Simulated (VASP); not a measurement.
Write the native input for VASP 6.6.1 that does the following.

| Property | Result |
| --- | --- |
| Task | single point |
| Functional | PBEsol |
| Potentials or basis | VASP PAW PBE potentials, release 64 (Ti_sv, O) |
| Cutoff | 600 eV |
| k mesh | 4 × 4 × 4 |
| Occupations | gaussian, width 0.01 eV |
| Spin | no spin polarisation |
| Dipole correction | no |
| Further INCAR settings | ALGO = Normal; EDIFF = 1e-06; NBANDS = 19 |

The structure of TiO2 lies in POSCAR:

```
TiO2
1.0
    1.4973312000      0.8644845714      6.9815443933
   -1.4973312000      0.8644845714      6.9815443933
    0.0000000000     -1.7289691428      6.9815443933
Ti O
1 2
Direct
    0.0000000000      0.0000000000      0.0000000000
    0.6204670033      0.6204670033      0.6204670033
    0.3795329967      0.3795329967      0.3795329967
```

These files were run (other wordings do the same):

INCAR

```
PREC = Accurate ; ENCUT = 600
EDIFF = 1E-6 ; ISMEAR = 0
SIGMA = 0.01 ; LREAL = False
LASPH = True ; NELM = 120
ALGO = Normal ; ISIF = 2
LWAVE = False ; LCHARG = True
GGA = PS ; LELF = True
LVHAR = True ; NBANDS = 19
GGA_COMPAT = False
```

KPOINTS

```
regular mesh
0
Gamma
  4 4 4
```

Potentials or basis: VASP PAW PBE potentials, release 64 (Ti_sv, O).

Command:

```console
$ cat potpaw_PBE.64/Ti_sv/POTCAR potpaw_PBE.64/O/POTCAR > POTCAR
$ mpirun -np 1 vasp_std > vasp.out
```

It gave:

```json
{"Pressure": "-3.9 GPa", "Largest force": "0.402 eV/Å", "Band gap on the k mesh": "2.65 eV (least direct gap 2.80 eV)"}
```

Caveat: the k points lie up to 0.61 Å⁻¹ apart; the PAW data sets were made with another functional, which shifts forces and pressure a little.

Run time: 61 s on 1 thread of Intel(R) Xeon(R) 6975P-C (Granite Rapids), with other jobs on the host, peak memory 0.45 GiB.
